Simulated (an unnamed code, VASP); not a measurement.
# LiF in VASP and in the unnamed code

```xyz
2
Lattice="0.0000 2.0543 2.0140 2.0543 0.0000 2.0140 2.0543 2.0543 0.0000" Properties=species:S:1:pos:R:3 pbc="T T T"
Li    0.0000    0.0000    0.0000
F     2.0543    2.0543    2.0140
```

Change from the starting cell: equal xx and yy strain of +2 %.

Alike in both runs: task single point; functional LDA; k mesh 10 × 10 × 10; occupations fermi-dirac, width 0.03 eV; no spin polarisation.

|  | VASP | unnamed code |
| --- | --- | --- |
| version | VASP 6.6.1 | unnamed code |
| potentials or method | VASP PAW LDA potentials, release 64 (Li_sv, F), cutoff 750 eV | all-electron LAPW, scalar-relativistic |

```csv
,VASP,unnamed code,unnamed code less VASP
gap on the k mesh at the Fermi level (eV),8.46,8.46,-0.005
pressure (GPa),-9.0,-8.4,+0.53
"traceless stress, the component that is largest in VASP (GPa)",0.60,0.59,-0.005
```

LDA's correlation is that of Perdew and Zunger in VASP and of Perdew and Wang (1992) in the unnamed code. The unnamed code ran all-electron here, and VASP with PAW potentials.

How long it took:

- unnamed code: 7.7 s of wall time on 1 thread of an Arm Neoverse V2, started by `dft run input.yaml --threads 1 --pin off --max-ram 3072MiB --backend cpu --events-out ev --progress --plain --runs-dir out`.

Each time is that of a single run on a host shared with other jobs, which can slow it. A run may also have computed things that aren't shown. The unnamed code was a development build. These times show the scale of the cost.
